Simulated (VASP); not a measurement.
# KCl (I4/mmm) in VASP: a series of runs

Runs on KCl. Level: r2SCAN. Tasks: single point.

Program: VASP 6.6.1. These are calculated values, not measurements. Logs are shortened: lines on timing, memory, paths and dates and some standing lists are left out, and cuts for length are marked.

## Step 1: The cell of the first run

It takes space group I4/mmm (No. 139, tetragonal). Conventional cell: a = 4.106 Å, b = 4.106 Å, c = 6.817 Å, α = 90.00°, β = 90.00°, γ = 90.00°. Within 3.8 Å of K (site symmetry 4/mmm) lie 6 Cl at 2.90 to 3.41 Å. Within 3.8 Å of Cl (site symmetry 4/mmm) lie 6 K at 2.90 to 3.41 Å.

## Step 2: Single point, r2SCAN (strain -0.080 along x and y, +0.080 along z)

The input, POSCAR:

```
KCl
1.0
    0.0000000000      2.9036120000      3.4085880000
    2.9036120000      0.0000000000      3.4085880000
    2.9036120000      2.9036120000      0.0000000000
K Cl
1 1
Direct
    0.0000000000      0.0000000000      0.0000000000
    0.5000000000      0.5000000000      0.5000000000
```

The input, INCAR.step1:

```
SYSTEM = KCl
  PREC = Accurate
  ENCUT = 550
  ISMEAR = 0
  SIGMA = 0.05
  LREAL = .False.
  LASPH = .True.
  NELM = 120
  NBANDS = 15
  GGA = PE
  ALGO = Normal
  EDIFF = 1E-5
  LWAVE = .True.
  LCHARG = .False.
  GGA_COMPAT = .False.
```

The input, INCAR.step2:

```
SYSTEM = KCl
  PREC = Accurate
  ENCUT = 550
  EDIFF = 1E-6
  ISMEAR = 0
  SIGMA = 0.05
  LREAL = .False.
  LASPH = .True.
  NELM = 120
  ALGO = Normal
  ISIF = 2
  LWAVE = .False.
  LCHARG = .True.
  METAGGA = R2SCAN
  LMIXTAU = .True.
  LELF = .True.
  LVHAR = .True.
  NBANDS = 15
  ISTART = 1
  GGA_COMPAT = .False.
```

The input, KPOINTS:

```
Automatic mesh
0
Gamma
  6 6 6
  0 0 0
```

Potentials or basis: VASP PAW PBE potentials, release 64 (K_sv, Cl).

On the command line:

```
$ cat potpaw_PBE.64/K_sv/POTCAR potpaw_PBE.64/Cl/POTCAR > POTCAR
$ cp INCAR.step1 INCAR
$ mpirun -np 1 vasp_std > vasp.out
$ cp INCAR.step2 INCAR
$ mpirun -np 1 vasp_std > vasp.out
```

OUTCAR:

```text
SYSTEM = KCl
   PREC = Accurate
   ENCUT = 550
   EDIFF = 1E-6
   ISMEAR = 0
   LREAL = .False.
   LASPH = .True.
   NELM = 120
   ISIF = 2
   METAGGA = R2SCAN
   ISTART = 1

 ion  position               nearest neighbor table
   1  0.000  0.000  0.000-   2 2.90   2 2.90   2 2.90   2 2.90
   2  0.500  0.500  0.500-   1 2.90   1 2.90   1 2.90   1 2.90

  LATTYP: Found a body centered tetragonal cell.
 ALAT       =     4.1063274703
 C/A-ratio  =     1.6601637471

  Lattice vectors:

 A1 = (  -2.9036120000,   0.0000000000,   3.4085880000)
 A2 = (   2.9036120000,   0.0000000000,   3.4085880000)
 A3 = (   0.0000000000,   2.9036120000,  -3.4085880000)

Analysis of symmetry for initial positions (statically):
=====================================================================
 Subroutine PRICEL returns:
 Original cell was already a primitive cell.

 Routine SETGRP: Setting up the symmetry group for a
 body centered tetragonal supercell.

 Subroutine GETGRP returns: Found 16 space group operations
 (whereof 16 operations were pure point group operations)
 out of a pool of 16 trial point group operations.

The static configuration has the point symmetry D_4h.

Analysis of symmetry for dynamics (positions and initial velocities):
=====================================================================
 Subroutine PRICEL returns:
 Original cell was already a primitive cell.

 Routine SETGRP: Setting up the symmetry group for a
 body centered tetragonal supercell.

 Subroutine GETGRP returns: Found 16 space group operations
 (whereof 16 operations were pure point group operations)
 out of a pool of 16 trial point group operations.

The dynamic configuration has the point symmetry D_4h.

 Subroutine INISYM returns: Found 16 space group operations
 (whereof 16 operations are pure point group operations),
 and found     1 'primitive' translations

----------------------------------------------------------------------------------------

                                     Primitive cell

  volume of cell :      57.4754

  direct lattice vectors                    reciprocal lattice vectors
     0.000000000  2.903612000  3.408588000    -0.172199316  0.172199316  0.146688306
     2.903612000  0.000000000  3.408588000     0.172199316 -0.172199316  0.146688306
     2.903612000  2.903612000  0.000000000     0.172199316  0.172199316 -0.146688306

  length of vectors
     4.477659523  4.477659523  4.106327470     0.284293278  0.284293278  0.284293278

  position of ions in fractional coordinates (direct lattice)
     0.000000000  0.000000000  0.000000000
     0.500000000  0.500000000  0.500000000

  ion indices of the primitive-cell ions
   primitive index   ion index
                 1           1
                 2           2

----------------------------------------------------------------------------------------

 KPOINTS: Automatic mesh

Automatic generation of k-mesh.
 Grid dimensions read from file:
 generate k-points for:    6    6    6

 Generating k-lattice:

  Cartesian coordinates                     Fractional coordinates (reciprocal lattice)
    -0.028699886  0.028699886  0.024448051     0.166666667  0.000000000  0.000000000
     0.028699886 -0.028699886  0.024448051     0.000000000  0.166666667  0.000000000
     0.028699886  0.028699886 -0.024448051     0.000000000  0.000000000  0.166666667

  Length of vectors
     0.047382213  0.047382213  0.047382213

  Shift w.r.t. Gamma in fractional coordinates (k-lattice)
     0.000000000  0.000000000  0.000000000

 Subroutine IBZKPT returns following result:
 ===========================================

 Found     30 irreducible k-points:

 Following reciprocal coordinates:
            Coordinates               Weight
  0.000000  0.000000  0.000000      1.000000
  0.166667  0.000000  0.000000      8.000000
  0.333333  0.000000  0.000000      8.000000
  0.500000  0.000000  0.000000      4.000000
  0.166667  0.166667  0.000000      2.000000
  0.333333  0.166667  0.000000      8.000000
[... 16 lines left out ...]
  0.333333  0.000000  0.333333      4.000000
  0.500000  0.000000  0.333333     16.000000
 [... further k-points ...]
   k-points           NKPTS =     30   k-points in BZ     NKDIM =     30   number of bands    NBANDS=     15
   number of dos      NEDOS =    301   number of ions     NIONS =      2
   total plane-waves  NPLWV =  41472
   dimension x,y,z NGX =    36 NGY =   36 NGZ =   32
   dimension x,y,z NGXF=    72 NGYF=   72 NGZF=   64
   ions per type =               1   1
   NGX,Y,Z   is equivalent  to a cutoff of  13.37, 13.37, 12.96 a.u.
   NGXF,Y,Z  is equivalent  to a cutoff of  26.73, 26.73, 25.91 a.u.
 SYSTEM =  KCl
   PREC   = accura    normal or accurate (medium, high low for compatibility)
   ISTART =      1    job   : 0-new  1-cont  2-samecut
   ICHARG =      0    charge: 1-file 2-atom 10-const
   ISPIN  =      1    spin polarized calculation?
   LNONCOLLINEAR =      F non collinear calculations
   LSORBIT =      F    spin-orbit coupling
   LASPH  =      T    aspherical Exc in radial PAW
   ENCUT  =  550.0 eV  40.42 Ry    6.36 a.u.   8.56  8.56  7.85*2*pi/ulx,y,z
   NELM   =    120;   NELMIN=  2; NELMDL=  0     # of ELM steps
   EDIFF  = 0.1E-05   stopping-criterion for ELM
   LREAL  =      F    real-space projection
   EDIFFG = 0.1E-04   stopping-criterion for IOM
   NSW    =      0    number of steps for IOM
   IBRION =     -1    ionic relax: 0-MD 1-quasi-New 2-CG
   NFREE  =      0    steps in history (QN), initial steepest desc. (CG)
   ISIF   =      2    stress and relaxation
   ISYM   =      2    0-nonsym 1-usesym 2-fastsym
   POTIM  = 0.5000    time-step for ionic-motion
   TEBEG  =    0.0;   TEEND  =   0.0 temperature during run
   PSTRESS=    0.0 pullay stress
   NELECT =      16.0000    total number of electrons
   NUPDOWN=      -1.0000    fix difference up-down
   EMIN   =  10.00;   EMAX   =-10.00  energy-range for DOS
   EFERMI =   0.00;   METHOD = LEGACY
   ISMEAR =     0;   SIGMA  =   0.05  broadening in eV -4-tet -1-fermi 0-gaus
   EFERMI_NEDOS =   21; number of points for ismear=-14 and -15
   IALGO  =     38    algorithm
   IMIX   =      4    mixing-type and parameters
     AMIX     =   0.40;   BMIX     =  1.00
     AMIX_MAG =   1.60;   BMIX_MAG =  1.00
  volume/ion in A,a.u.               =      28.74       193.93
  Fermi-wavevector in a.u.,A,eV,Ry     =   1.068942  2.020008 15.546529  1.142638
  Thomas-Fermi vector in A             =   2.204606
   LORBIT       =      0    0 simple, 1 ext, 2 COOP (PROOUT), +10 PAW based schemes
   METAGGA = R2SCAN    functional components
   LHFCALC =     F    Hartree Fock is set to
   AEXX    =    0.0000 exact exchange contribution
   IVDW    =     0    specifies the selected vdW correction
   LEPSILON=     F    determine dielectric tensor
   LRPA    =     F    only Hartree local field effects (RPA)
 non-spin polarized calculation
 Gauss-broadening in eV      SIGMA  =   0.05
  energy-cutoff  :      550.00
  volume of cell :       57.48
 maximum number of plane-waves:      1705
 NGX is ok and might be reduce to    36
   NGX = 17   NGY = 17   NGZ = 15

 number of electron      15.9999999 magnetization

 Free energy of the ion-electron system (eV)
  ---------------------------------------------------
  ext. energy  EPLUGINS =         0.00000000
  ---------------------------------------------------
  free energy    TOTEN  =       -16.31673342 eV

  energy without entropy =      -16.31673342  energy(sigma->0) =      -16.31673342

 E-fermi :  -1.6036     XC(G=0):  -8.2805

 val. band max:       -1.8434903111   @ k =   0.0000   0.0000   0.0000
 cond. band min:       4.0446245084   @ k =   0.0000   0.0000   0.0000
 fundamental gap:      5.8881148195
 Fermi energy:        -1.6035879842

 k-point     1 :       0.0000    0.0000    0.0000
  band No.  band energies     occupation
      1     -29.9405      2.00000
      2     -14.7202      2.00000
      3     -12.6684      2.00000
      4     -12.6460      2.00000
      5     -12.6460      2.00000
      6      -2.0285      2.00000
      7      -1.8435      2.00000
      8      -1.8435      2.00000
      9       4.0446      0.00000
     10       6.4719      0.00000
     11       7.5754      0.00000
     12       7.5754      0.00000
     13       8.1240      0.00000
     14       8.6005      0.00000
     15      11.9114      0.00000

 k-point     2 :       0.1667    0.0000    0.0000
  band No.  band energies     occupation
      1     -29.9359      2.00000
      2     -14.8026      2.00000
      3     -12.6768      2.00000
      4     -12.6385      2.00000
      5     -12.5355      2.00000
      6      -2.2678      2.00000
      7      -2.0764      2.00000
      8      -1.9742      2.00000
      9       4.6824      0.00000
     10       6.7857      0.00000
     11       7.4632      0.00000
     12       7.9294      0.00000
     13       8.5973      0.00000
     14       9.1123      0.00000
     15      12.9660      0.00000

 k-point     3 :       0.3333    0.0000    0.0000
  band No.  band energies     occupation
      1     -29.9266      2.00000
      2     -14.9486      2.00000
      3     -12.6948      2.00000
      4     -12.6233      2.00000
      5     -12.3288      2.00000
      6      -2.8781      2.00000
      7      -2.2812      2.00000
      8      -2.2198      2.00000
      9       5.8794      0.00000
     10       7.1169      0.00000
     11       8.3869      0.00000
     12       8.9061      0.00000
     13       9.7023      0.00000
     14      10.4170      0.00000
     15      11.6777      0.00000

 k-point     4 :       0.5000    0.0000    0.0000
  band No.  band energies     occupation
      1     -29.9220      2.00000
      2     -15.0146      2.00000
      3     -12.7039      2.00000
      4     -12.6157      2.00000
      5     -12.2306      2.00000
      6      -3.1527      2.00000
      7      -2.3712      2.00000
      8      -2.3358      2.00000
      9       6.3731      0.00000
     10       7.5113      0.00000
     11       9.7343      0.00000
     12       9.8368      0.00000
     13      10.1160      0.00000
     14      10.5919      0.00000
     15      11.3347      0.00000
[... 307 lines left out ...]
 k-point    22 :      -0.3333    0.5000    0.1667
  band No.  band energies     occupation
      1     -29.9234      2.00000
      2     -14.7690      2.00000
      3     -12.7987      2.00000
      4     -12.7332      2.00000
      5     -12.4642      2.00000
      6      -2.7039      2.00000
      7      -2.4291      2.00000
      8      -2.1633      2.00000
      9       6.1612      0.00000
     10       7.7035      0.00000
     11       8.6040      0.00000
     12       9.3513      0.00000
     13      10.3575      0.00000
     14      10.5197      0.00000
     15      11.1909      0.00000

 k-point    23 :       0.3333    0.0000    0.3333
  band No.  band energies     occupation
      1     -29.9189      2.00000
      2     -14.7828      2.00000
      3     -12.7609      2.00000
      4     -12.6991      2.00000
      5     -12.5506      2.00000
      6      -2.7249      2.00000
      7      -2.2041      2.00000
      8      -2.1267      2.00000
      9       5.4295      0.00000
     10       6.2952      0.00000
     11       9.2866      0.00000
     12       9.9139      0.00000
     13      10.1033      0.00000
     14      10.6103      0.00000
     15      11.4981      0.00000

 k-point    24 :       0.5000    0.0000    0.3333
  band No.  band energies     occupation
      1     -29.9147      2.00000
      2     -14.7174      2.00000
      3     -12.7873      2.00000
      4     -12.7145      2.00000
      5     -12.6519      2.00000
      6      -2.5927      2.00000
      7      -2.3222      2.00000
      8      -2.2458      2.00000
      9       5.4907      0.00000
     10       7.3834      0.00000
     11       9.0369      0.00000
     12       9.9585      0.00000
     13      10.2422      0.00000
     14      10.5446      0.00000
     15      11.4098      0.00000

 [... further k-points ...]

------------------------ aborting loop because EDIFF is reached ----------------------------------------

  FORCE on cell =-STRESS in cart. coord.  units (eV):
  Direction    XX          YY          ZZ          XY          YZ          ZX
  --------------------------------------------------------------------------------------
  -------------------------------------------------------------------------------------
  Total        2.2828660      2.2828660     -0.6059875      0.0000000      0.0000000      0.0000000
  in kB       63.6369451     63.6369451    -16.8924469      0.0000000      0.0000000      0.0000000
  external PRESSURE =      36.7938144 kB  Pullay stress =       0.0000000 kB

 VOLUME and BASIS-vectors are now :
 -----------------------------------------------------------------------------
  energy-cutoff  :      550.00
  volume of cell :       57.48
      direct lattice vectors                 reciprocal lattice vectors
     0.000000000  2.903612000  3.408588000    -0.172199316  0.172199316  0.146688306
     2.903612000  0.000000000  3.408588000     0.172199316 -0.172199316  0.146688306
     2.903612000  2.903612000  0.000000000     0.172199316  0.172199316 -0.146688306

 POSITION                                       TOTAL-FORCE (eV/Angst)
 -----------------------------------------------------------------------------------
      0.00000      0.00000      0.00000         0.000000      0.000000     -0.000000
      2.90361      2.90361      3.40859         0.000000      0.000000      0.000000
 -----------------------------------------------------------------------------------
    total drift:                                0.000000      0.000000      0.000000

  FREE ENERGIE OF THE ION-ELECTRON SYSTEM (eV)
  ---------------------------------------------------
  free  energy   TOTEN  =       -16.3167334173 eV

  energy  without entropy=      -16.3167334173  energy(sigma->0) =      -16.31673342
```

It took 1.7 min on 1 thread of Intel Xeon Platinum 8488C (Sapphire Rapids), shared host; peak memory 0.21 GiB.

What came out:

| Quantity | Value |
| --- | --- |
| Free energy | -16.3167 eV |
| Pressure | 3.7 GPa |
| Band gap on the k mesh | 5.89 eV |

Caveat: the cell differs from its parent crystal (strain -0.080 along x and y, +0.080 along z); the stress differs along the axes, from -2 to 6 GPa; the PAW data sets were made with another functional, which shifts forces and pressure a little.

## Step 3: Single point, r2SCAN (strain +0.000 along x and y, -0.080 along z)

The input, POSCAR:

```
KCl
1.0
    0.0000000000      3.1561000000      2.9036120000
    3.1561000000      0.0000000000      2.9036120000
    3.1561000000      3.1561000000      0.0000000000
K Cl
1 1
Direct
    0.0000000000      0.0000000000      0.0000000000
    0.5000000000      0.5000000000      0.5000000000
```

The input, INCAR.step1:

```
SYSTEM = KCl
PREC = Accurate
ENCUT = 550
ISMEAR = 0
SIGMA = 0.05
LREAL = .FALSE.
LASPH = .TRUE.
NELM = 120
NBANDS = 15
GGA = PE
ALGO = Normal
EDIFF = 1E-5
LWAVE = .TRUE.
LCHARG = .FALSE.
GGA_COMPAT = .FALSE.
```

The input, INCAR.step2:

```
SYSTEM = KCl
PREC = Accurate
ENCUT = 550
EDIFF = 1E-6
ISMEAR = 0
SIGMA = 0.05
LREAL = .FALSE.
LASPH = .TRUE.
NELM = 120
ALGO = Normal
ISIF = 2
LWAVE = .FALSE.
LCHARG = .FALSE.
METAGGA = R2SCAN
LMIXTAU = .TRUE.
NBANDS = 15
ISTART = 1
GGA_COMPAT = .FALSE.
```

The input, KPOINTS:

```
regular mesh
0
G
  6 6 6
  0 0 0
```

Potentials or basis: VASP PAW PBE potentials, release 64 (K_sv, Cl).

On the command line:

```
$ cat potpaw_PBE.64/K_sv/POTCAR potpaw_PBE.64/Cl/POTCAR > POTCAR
$ cp INCAR.step1 INCAR
$ mpirun -np 1 vasp_std > vasp.out
$ cp INCAR.step2 INCAR
$ mpirun -np 1 vasp_std > vasp.out
```

Run time: 2.1 min. Hardware: 1 thread of Intel Xeon Platinum 8488C (Sapphire Rapids), shared host; peak memory 0.22 GiB.

It converged, with:

| Property | Result |
| --- | --- |
| Free energy | -16.4283 eV |
| Pressure | 2.3 GPa |
| Band gap on the k mesh | 5.97 eV |

Stress tensor (GPa, compression positive):
```
0.33 0.00 0.00
0.00 0.33 0.00
0.00 0.00 6.18
```

Levels at points of the mesh, in eV from the valence-band top:
| k point | band 5 | band 6 | band 7 | band 8 | band 9 | band 10 | band 11 | band 12 |
| --- | --- | --- | --- | --- | --- | --- | --- | --- |
| (0.00, 0.00, 0.00) | -10.86 | -0.12 | -0.12 | 0.00 | 5.97 | 8.80 | 8.80 | 9.37 |
| (0.50, 0.00, 0.00) | -10.53 | -1.28 | -0.49 | -0.48 | 8.24 | 9.42 | 11.46 | 11.54 |
| (0.50, 0.50, 0.00) | -10.95 | -0.64 | -0.41 | -0.41 | 6.76 | 9.56 | 11.33 | 11.36 |
| (0.50, 0.00, 0.50) | -10.90 | -0.86 | -0.31 | -0.23 | 6.94 | 9.40 | 10.88 | 11.19 |

Caveat: the cell differs from its parent crystal (strain +0.000 along x and y, -0.080 along z); the stress differs along the axes, from 0 to 6 GPa; the PAW data sets were made with another functional, which shifts forces and pressure a little.

## Step 4: Single point, r2SCAN (strain +0.000 along x and y, -0.040 along z)

The input, POSCAR:

```
KCl
1.0
    0.0000000000      3.1561000000      3.0298560000
    3.1561000000      0.0000000000      3.0298560000
    3.1561000000      3.1561000000      0.0000000000
K Cl
1 1
Direct
    0.0000000000      0.0000000000      0.0000000000
    0.5000000000      0.5000000000      0.5000000000
```

The input, INCAR.step1:

```
SYSTEM = KCl
PREC = Accurate ; ENCUT = 550
ISMEAR = 0 ; SIGMA = 0.05
LREAL = .FALSE. ; LASPH = .TRUE.
NELM = 120 ; NBANDS = 15
GGA = PE ; ALGO = Normal
EDIFF = 1E-5 ; LWAVE = .TRUE.
LCHARG = .FALSE. ; GGA_COMPAT = .FALSE.
```

The input, INCAR.step2:

```
SYSTEM = KCl
PREC = Accurate ; ENCUT = 550
EDIFF = 1E-6 ; ISMEAR = 0
SIGMA = 0.05 ; LREAL = .FALSE.
LASPH = .TRUE. ; NELM = 120
ALGO = Normal ; ISIF = 2
LWAVE = .FALSE. ; LCHARG = .FALSE.
METAGGA = R2SCAN ; LMIXTAU = .TRUE.
NBANDS = 15 ; ISTART = 1
GGA_COMPAT = .FALSE.
```

The input, KPOINTS:

```
Automatic mesh
0
G
  6 6 6
  0 0 0
```

On the command line:

```
$ cat potpaw_PBE.64/K_sv/POTCAR potpaw_PBE.64/Cl/POTCAR > POTCAR
$ cp INCAR.step1 INCAR
$ mpirun -np 1 vasp_std > vasp.out
$ cp INCAR.step2 INCAR
$ mpirun -np 1 vasp_std > vasp.out
```

Wall time 1.8 min (1 thread of Intel Xeon Platinum 8488C (Sapphire Rapids), shared host); peak memory 0.22 GiB.

It converged, with:

```yaml
Free_energy: -16.4922 eV
Pressure: 0.8 GPa
Band_gap_on_the_k_mesh: 5.91 eV
```

Stress tensor (GPa, compression positive):
```
0.06 0.00 0.00
0.00 0.06 0.00
0.00 0.00 2.19
```

Levels at points of the mesh, in eV from the valence-band top:
```csv
k point,band 4,band 5,band 6,band 7,band 8,band 9,band 10,band 11,band 12,band 13
"(0.00, 0.00, 0.00)",-10.91,-10.91,-0.04,-0.04,0.00,5.91,8.93,8.93,9.20,9.97
"(0.50, 0.00, 0.00)",-10.91,-10.66,-1.13,-0.38,-0.38,8.19,9.33,11.38,11.43,12.09
"(0.50, 0.50, 0.00)",-10.98,-10.98,-0.66,-0.30,-0.30,6.92,9.37,11.01,11.21,11.70
"(0.50, 0.00, 0.50)",-10.98,-10.96,-0.74,-0.25,-0.23,7.00,9.32,10.78,11.13,11.66
```

Caveat: the cell differs from its parent crystal (strain +0.000 along x and y, -0.040 along z); the PAW data sets were made with another functional, which shifts forces and pressure a little.

## Step 5: The runs side by side

| cell | gap on the mesh (eV) | pressure (GPa) |
| --- | --- | --- |
| a = 4.478, b = 4.478, c = 4.106 Å, angles 62.7, 62.7, 54.6°, 2 atoms | 5.89 | 3.7 |
| a = 4.289, b = 4.289, c = 4.463 Å, angles 58.6, 58.6, 62.7°, 2 atoms | 5.97 | 2.3 |
| a = 4.375, b = 4.375, c = 4.463 Å, angles 59.3, 59.3, 61.3°, 2 atoms | 5.91 | 0.8 |

Alike in all rows: task single point; level r2SCAN; potentials or basis VASP PAW PBE potentials, release 64 (K_sv, Cl); no spin polarisation; k mesh 6 × 6 × 6; cutoff (eV) 550; smearing gaussian 0.05 eV.

Caveats: the PAW data sets were made with another functional, which shifts forces and pressure a little; the stress differs along the axes, from -2 to 6 GPa (at least some runs); the stress differs along the axes, from 0 to 6 GPa (at least some runs).

Total energies depend on the potentials used, so only differences within one code and one set of settings carry meaning.
